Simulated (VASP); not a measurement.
# ZnSn2N (P-3m1) in VASP: single point with PBE

Aim: the single point of ZnSn2N with PBE.

Everything below comes from runs of VASP 6.6.1. Logs are shortened: lines on timing, memory, paths and dates and some standing lists are left out, and cuts for length are marked.

**1. The cell of the first run**

The structure is trigonal, space group P-3m1 (No. 164). The conventional cell has a = 3.392 Å, b = 3.392 Å, c = 7.802 Å, α = 90.00°, β = 90.00°, γ = 120.00°. Within 4.1 Å of Zn (site symmetry -3m) lie 6 Sn at 3.12 Å and 6 Zn at 3.39 Å and 2 N at 3.90 Å. Sn (site symmetry 3m) has 3 N at 2.45 Å and 3 Zn at 3.12 Å within 3.2 Å. N (site symmetry -3m) has 6 Sn at 2.45 Å within 3.2 Å.

The cell was generated, and may not be a known phase.

**2. Single point, PBE**

INCAR reads:

```
PREC = Accurate
ENCUT = 600
EDIFF = 1E-6
ISMEAR = 0
SIGMA = 0.2
LREAL = F
LASPH = T
NELM = 120
ALGO = Normal
ISIF = 2
LWAVE = F
LCHARG = F
GGA = PE
NBANDS = 30
GGA_COMPAT = F
```

KPOINTS reads:

```
Automatic mesh
0
Gamma
  6 6 3
```

POSCAR reads:

```
ZnSn2N
1.0
    3.3919742595      0.0000000000      0.0000000000
   -1.6959871298      2.9375358777      0.0000000000
    0.0000000000      0.0000000000      7.8016342648
Zn Sn N
1 2 1
Direct
    0.0000000000      0.0000000000      0.5000000000
    0.6666666667      0.3333333333      0.8105892854
    0.3333333333      0.6666666667      0.1894107146
    0.0000000000      0.0000000000      0.0000000000
```

Potentials or basis: VASP PAW PBE potentials, release 64 (Zn, Sn_d, N).

The run is started by

```bash
cat potpaw_PBE.64/Zn/POTCAR potpaw_PBE.64/Sn_d/POTCAR potpaw_PBE.64/N/POTCAR > POTCAR
mpirun -np 1 vasp_std > vasp.out
```

OUTCAR:

```text
PREC = Accurate
   ENCUT = 600
   EDIFF = 1E-6
   ISMEAR = 0
   LREAL = F
   LASPH = T
   NELM = 120
   ISIF = 2
   GGA = PE

 ion  position               nearest neighbor table
   1  0.000  0.000  0.500-   2 3.12   3 3.12   2 3.12   3 3.12   2 3.12   3 3.12
   2  0.667  0.333  0.811-   4 2.45   4 2.45   4 2.45   1 3.12   1 3.12   1 3.12   3 3.55   3 3.55
                             3 3.55
   3  0.333  0.667  0.189-   4 2.45   4 2.45   4 2.45   1 3.12   1 3.12   1 3.12   2 3.55   2 3.55
                             2 3.55
   4  0.000  0.000  0.000-   2 2.45   3 2.45   2 2.45   3 2.45   2 2.45   3 2.45

  LATTYP: Found a hexagonal cell.
 ALAT       =     3.3919742595
 C/A-ratio  =     2.3000275556

  Lattice vectors:

 A1 = (   3.3919742595,   0.0000000000,   0.0000000000)
 A2 = (  -1.6959871298,   2.9375358777,   0.0000000000)
 A3 = (   0.0000000000,   0.0000000000,   7.8016342648)

Analysis of symmetry for initial positions (statically):
=====================================================================
 Subroutine PRICEL returns:
 Original cell was already a primitive cell.

 Routine SETGRP: Setting up the symmetry group for a
 hexagonal supercell.

 Subroutine GETGRP returns: Found 12 space group operations
 (whereof 12 operations were pure point group operations)
 out of a pool of 24 trial point group operations.

The static configuration has the point symmetry D_3d.

Analysis of symmetry for dynamics (positions and initial velocities):
=====================================================================
 Subroutine PRICEL returns:
 Original cell was already a primitive cell.

 Routine SETGRP: Setting up the symmetry group for a
 hexagonal supercell.

 Subroutine GETGRP returns: Found 12 space group operations
 (whereof 12 operations were pure point group operations)
 out of a pool of 24 trial point group operations.

The dynamic configuration has the point symmetry D_3d.

 Subroutine INISYM returns: Found 12 space group operations
 (whereof 12 operations are pure point group operations),
 and found     1 'primitive' translations

----------------------------------------------------------------------------------------

                                     Primitive cell

  volume of cell :      77.7358

  direct lattice vectors                    reciprocal lattice vectors
     3.391974259  0.000000000  0.000000000     0.294813558  0.170210687  0.000000000
    -1.695987130  2.937535878  0.000000000     0.000000000  0.340421374  0.000000000
     0.000000000  0.000000000  7.801634265     0.000000000  0.000000000  0.128178272

  length of vectors
     3.391974259  3.391974260  7.801634265     0.340421374  0.340421374  0.128178272

  position of ions in fractional coordinates (direct lattice)
     0.000000000  0.000000000  0.500000000
     0.666666667  0.333333333  0.810589285
     0.333333333  0.666666667  0.189410715
     0.000000000  0.000000000  0.000000000

  ion indices of the primitive-cell ions
   primitive index   ion index
                 1           1
                 2           2
                 3           3
                 4           4

----------------------------------------------------------------------------------------

 KPOINTS: Automatic mesh

Automatic generation of k-mesh.
 Grid dimensions read from file:
 generate k-points for:    6    6    3

 Generating k-lattice:

  Cartesian coordinates                     Fractional coordinates (reciprocal lattice)
     0.049135593  0.028368448  0.000000000     0.166666667  0.000000000  0.000000000
     0.000000000  0.056736896  0.000000000     0.000000000  0.166666667  0.000000000
     0.000000000  0.000000000  0.042726091     0.000000000  0.000000000  0.333333333

  Length of vectors
     0.056736896  0.056736896  0.042726091

  Shift w.r.t. Gamma in fractional coordinates (k-lattice)
     0.000000000  0.000000000  0.000000000

 Subroutine IBZKPT returns following result:
 ===========================================

 Found     17 irreducible k-points:

 Following reciprocal coordinates:
            Coordinates               Weight
  0.000000  0.000000  0.000000      1.000000
  0.166667  0.000000  0.000000      6.000000
  0.333333  0.000000  0.000000      6.000000
  0.500000  0.000000  0.000000      3.000000
  0.166667  0.166667  0.000000      6.000000
  0.333333  0.166667  0.000000     12.000000
[... 9 lines left out ...]
 -0.166667  0.500000  0.333333     12.000000
  0.333333  0.333333  0.333333      4.000000
   k-points           NKPTS =     17   k-points in BZ     NKDIM =     17   number of bands    NBANDS=     30
   number of dos      NEDOS =    301   number of ions     NIONS =      4
   total plane-waves  NPLWV =  50176
   dimension x,y,z NGX =    28 NGY =   28 NGZ =   64
   dimension x,y,z NGXF=    56 NGYF=   56 NGZF=  128
   ions per type =               1   2   1
   NGX,Y,Z   is equivalent  to a cutoff of  13.72, 13.72, 13.64 a.u.
   NGXF,Y,Z  is equivalent  to a cutoff of  27.45, 27.45, 27.28 a.u.
 SYSTEM =  unknown system
   PREC   = accura    normal or accurate (medium, high low for compatibility)
   ISTART =      0    job   : 0-new  1-cont  2-samecut
   ICHARG =      2    charge: 1-file 2-atom 10-const
   ISPIN  =      1    spin polarized calculation?
   LNONCOLLINEAR =      F non collinear calculations
   LSORBIT =      F    spin-orbit coupling
   LASPH  =      T    aspherical Exc in radial PAW
   ENCUT  =  600.0 eV  44.10 Ry    6.64 a.u.   6.77  6.77 15.58*2*pi/ulx,y,z
   NELM   =    120;   NELMIN=  2; NELMDL= -5     # of ELM steps
   EDIFF  = 0.1E-05   stopping-criterion for ELM
   LREAL  =      F    real-space projection
   EDIFFG = 0.1E-04   stopping-criterion for IOM
   NSW    =      0    number of steps for IOM
   IBRION =     -1    ionic relax: 0-MD 1-quasi-New 2-CG
   NFREE  =      0    steps in history (QN), initial steepest desc. (CG)
   ISIF   =      2    stress and relaxation
   ISYM   =      2    0-nonsym 1-usesym 2-fastsym
   POTIM  = 0.5000    time-step for ionic-motion
   TEBEG  =    0.0;   TEEND  =   0.0 temperature during run
   PSTRESS=    0.0 pullay stress
   NELECT =      45.0000    total number of electrons
   NUPDOWN=      -1.0000    fix difference up-down
   EMIN   =  10.00;   EMAX   =-10.00  energy-range for DOS
   EFERMI =   0.00;   METHOD = LEGACY
   ISMEAR =     0;   SIGMA  =   0.20  broadening in eV -4-tet -1-fermi 0-gaus
   EFERMI_NEDOS =   21; number of points for ismear=-14 and -15
   IALGO  =     38    algorithm
   IMIX   =      4    mixing-type and parameters
     AMIX     =   0.40;   BMIX     =  1.00
     AMIX_MAG =   1.60;   BMIX_MAG =  1.00
  volume/ion in A,a.u.               =      19.43       131.15
  Fermi-wavevector in a.u.,A,eV,Ry     =   1.364390  2.578323 25.328067  1.861560
  Thomas-Fermi vector in A             =   2.490710
   LORBIT       =      0    0 simple, 1 ext, 2 COOP (PROOUT), +10 PAW based schemes
   GGA     = PE    functional components
   LHFCALC =     F    Hartree Fock is set to
   AEXX    =    0.0000 exact exchange contribution
   IVDW    =     0    specifies the selected vdW correction
   LEPSILON=     F    determine dielectric tensor
   LRPA    =     F    only Hartree local field effects (RPA)
 non-spin polarized calculation
 Gauss-broadening in eV      SIGMA  =   0.20
  energy-cutoff  :      600.00
  volume of cell :       77.74
 maximum number of plane-waves:      2607
 NGX is ok and might be reduce to    28

 number of electron      45.0000009 magnetization

 Free energy of the ion-electron system (eV)
  ---------------------------------------------------
  ext. energy  EPLUGINS =         0.00000000
  ---------------------------------------------------
  free energy    TOTEN  =       -15.51882112 eV

  energy without entropy =      -15.47967518  energy(sigma->0) =      -15.49924815

 E-fermi :   6.7364     XC(G=0): -10.6655

 val. band max:        6.6846334593   @ k =   0.3333   0.3333   0.3333
 cond. band min:       6.7457339527   @ k =   0.3333   0.1667   0.0000
 fundamental gap:      0.0611004934
 Fermi energy:         6.7363635820

 k-point     1 :       0.0000    0.0000    0.0000
  band No.  band energies     occupation
      1     -14.9180      2.00000
      2     -14.9180      2.00000
      3     -14.9094      2.00000
      4     -14.9094      2.00000
      5     -14.9060      2.00000
      6     -14.8983      2.00000
[... 22 lines left out ...]
     29      16.2330      0.00000
     30      16.2365      0.00000

 k-point     2 :       0.1667    0.0000    0.0000
  band No.  band energies     occupation
      1     -14.9353      2.00000
      2     -14.9196      2.00000
      3     -14.8848      2.00000
      4     -14.8836      2.00000
      5     -14.8792      2.00000
      6     -14.8776      2.00000
[... 22 lines left out ...]
     29      13.1492      0.00000
     30      15.6220      0.00000

 k-point     3 :       0.3333    0.0000    0.0000
  band No.  band energies     occupation
      1     -14.9756      2.00000
      2     -14.9410      2.00000
      3     -14.9161      2.00000
      4     -14.8708      2.00000
      5     -14.8523      2.00000
      6     -14.8173      2.00000
[... 22 lines left out ...]
     29      12.0530      0.00000
     30      14.0420      0.00000

 k-point     4 :       0.5000    0.0000    0.0000
  band No.  band energies     occupation
      1     -14.9990      2.00000
      2     -14.9504      2.00000
      3     -14.9434      2.00000
      4     -14.8818      2.00000
      5     -14.8586      2.00000
      6     -14.8010      2.00000
[... 385 lines left out ...]
     29      12.3706      0.00000
     30      13.1241      0.00000

 k-point    16 :      -0.1667    0.5000    0.3333
  band No.  band energies     occupation
      1     -14.9716      2.00000
      2     -14.9221      2.00000
      3     -14.9110      2.00000
      4     -14.8814      2.00000
      5     -14.8604      2.00000
      6     -14.8246      2.00000
[... 22 lines left out ...]
     29      11.5160      0.00000
     30      13.3475      0.00000

 k-point    17 :       0.3333    0.3333    0.3333
  band No.  band energies     occupation
      1     -14.9650      2.00000
      2     -14.8798      2.00000
      3     -14.8798      2.00000
      4     -14.8607      2.00000
      5     -14.8513      2.00000
      6     -14.8433      2.00000
[... 22 lines left out ...]
     29      12.4777      0.00000
     30      12.4777      0.00000

------------------------ aborting loop because EDIFF is reached ----------------------------------------

  FORCE on cell =-STRESS in cart. coord.  units (eV):
  Direction    XX          YY          ZZ          XY          YZ          ZX
  --------------------------------------------------------------------------------------
  -------------------------------------------------------------------------------------
  Total       -0.2690714     -0.2690714      0.1203806      0.0000000      0.0000000      0.0000000
  in kB       -5.5457062     -5.5457062      2.4811087      0.0000000      0.0000000      0.0000000
  external PRESSURE =      -2.8701013 kB  Pullay stress =       0.0000000 kB

 VOLUME and BASIS-vectors are now :
 -----------------------------------------------------------------------------
  energy-cutoff  :      600.00
  volume of cell :       77.74
      direct lattice vectors                 reciprocal lattice vectors
     3.391974259  0.000000000  0.000000000     0.294813558  0.170210687  0.000000000
    -1.695987130  2.937535878  0.000000000     0.000000000  0.340421374  0.000000000
     0.000000000  0.000000000  7.801634265     0.000000000  0.000000000  0.128178272

 POSITION                                       TOTAL-FORCE (eV/Angst)
 -----------------------------------------------------------------------------------
      0.00000      0.00000      3.90082         0.000000      0.000000      0.000000
      1.69599      0.97918      6.32392        -0.000000      0.000000      0.052918
     -0.00000      1.95836      1.47771        -0.000000     -0.000000     -0.052918
      0.00000      0.00000      0.00000         0.000000      0.000000      0.000000
 -----------------------------------------------------------------------------------
    total drift:                               -0.000000      0.000000      0.000000

  FREE ENERGIE OF THE ION-ELECTRON SYSTEM (eV)
  ---------------------------------------------------
  free  energy   TOTEN  =       -15.5188211210 eV

  energy  without entropy=      -15.4796751804  energy(sigma->0) =      -15.49924815
```

Wall time 68 s (1 thread of Intel Xeon 8481C, shared host); peak memory 0.23 GiB.

What came out:

* Free energy: -15.5188 eV
* Pressure: -0.3 GPa
* Largest force: 0.053 eV/Å
* Band gap on the k mesh: zero (an odd number of electrons rules out a gap without spin polarisation)

Forces on the atoms (eV/Å):
```
Zn   0.000  0.000  0.000
Sn   0.000  0.000  0.053
Sn   0.000  0.000 -0.053
N    0.000  0.000  0.000
```

Caveat: spin-orbit coupling is left out, which moves the levels of the heavy elements.

The gap in the log of VASP goes by the Fermi energy; the results here count the filled bands.